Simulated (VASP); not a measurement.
Wanted: the native input for a VASP 6.6.1 run.

| Quantity | Value |
| --- | --- |
| Task | single point |
| Functional | PBEsol |
| Potentials or basis | VASP PAW PBE potentials, release 64 (Ga_d) |
| Cutoff | 500 eV |
| k mesh | 6 × 6 × 6 |
| Occupations | gaussian, width 0.1 eV |
| Spin | no spin polarisation |
| Dipole correction | no |
| Further INCAR settings | ALGO = Normal; EDIFF = 1e-06; NBANDS = 20 |

The structure of Ga lies in POSCAR:

```
Ga
1.0
    1.4500000000     -4.0650000000      0.0000000000
    1.4500000000      4.0650000000      0.0000000000
    0.0000000000      0.0000000000      3.1700000000
Ga
2
Direct
    0.8670000000      0.1330000000      0.2500000000
    0.1330000000      0.8670000000      0.7500000000
```

These files were run (other wordings do the same):

INCAR

```
SYSTEM = Ga
PREC = Accurate
ENCUT = 500
EDIFF = 1E-6
ISMEAR = 0
SIGMA = 0.1
LREAL = .FALSE.
LASPH = .TRUE.
NELM = 120
ALGO = Normal
ISIF = 2
LWAVE = .FALSE.
LCHARG = .FALSE.
GGA = PS
NBANDS = 20
GGA_COMPAT = .FALSE.
```

KPOINTS

```
Automatic mesh
0
G
  6 6 6
  0 0 0
```

Potentials or basis: VASP PAW PBE potentials, release 64 (Ga_d).

Launch:

```console
$ cat potpaw_PBE.64/Ga_d/POTCAR > POTCAR
$ mpirun -np 1 vasp_std > vasp.out
```

It gave:

```yaml
Pressure: -1.9 GPa
Largest_force: 0.196 eV/Å
Band_gap_on_the_k_mesh: zero (bands 13 and 14 overlap by 9.38 eV)
```

Caveat: the k points lie up to 0.38 Å⁻¹ apart, too coarse for converged energies and pressures of a metal; the PAW data sets were made with another functional, which shifts forces and pressure a little.

Run time: 21 s on 1 thread of Intel(R) Xeon(R) Processor (Emerald Rapids), on a shared host, peak memory 0.17 GiB.
